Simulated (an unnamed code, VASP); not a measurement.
**TaAs in VASP and in the unnamed code**

```
Ta As
1.0
     0.00000    2.57448    2.57448
     2.57448    0.00000    2.57448
     2.57448    2.57448    0.00000
Ta As
1 1
Direct
  0.00000 0.00000 0.00000
  0.50000 0.50000 0.50000
```

Alike in both runs: task single point; functional PBE; k mesh 11 × 11 × 11; occupations fermi-dirac, width 0.0716 eV; no spin polarisation.

|  | VASP | unnamed code |
| --- | --- | --- |
| version | VASP 6.6.1 | unnamed code |
| potentials or method | VASP PAW PBE potentials, release 64 (Ta_pv, As), cutoff 500 eV | PAW plane waves |
| valence electrons in the cell | 16 | 28 |

```tsv
	VASP	unnamed code	unnamed code less VASP
pressure (GPa)	12.8	12.2	-0.61
```

VASP's potentials hold 16 valence electrons a cell and the unnamed code's 28, so a difference there can come from the potentials and not from the codes.

Neither program's run includes spin-orbit coupling.

Cost of the runs:

- unnamed code: 21 s of wall time on 1 thread of an Arm Neoverse V1, started by `dft run input.yaml --threads 1 --pin off --max-ram 2560MiB --backend cpu --events-out ev --progress --plain --runs-dir out`.

Each time is that of a single run on a shared host, so it is rough. A time includes anything else that the run computed. The unnamed code was a development build.
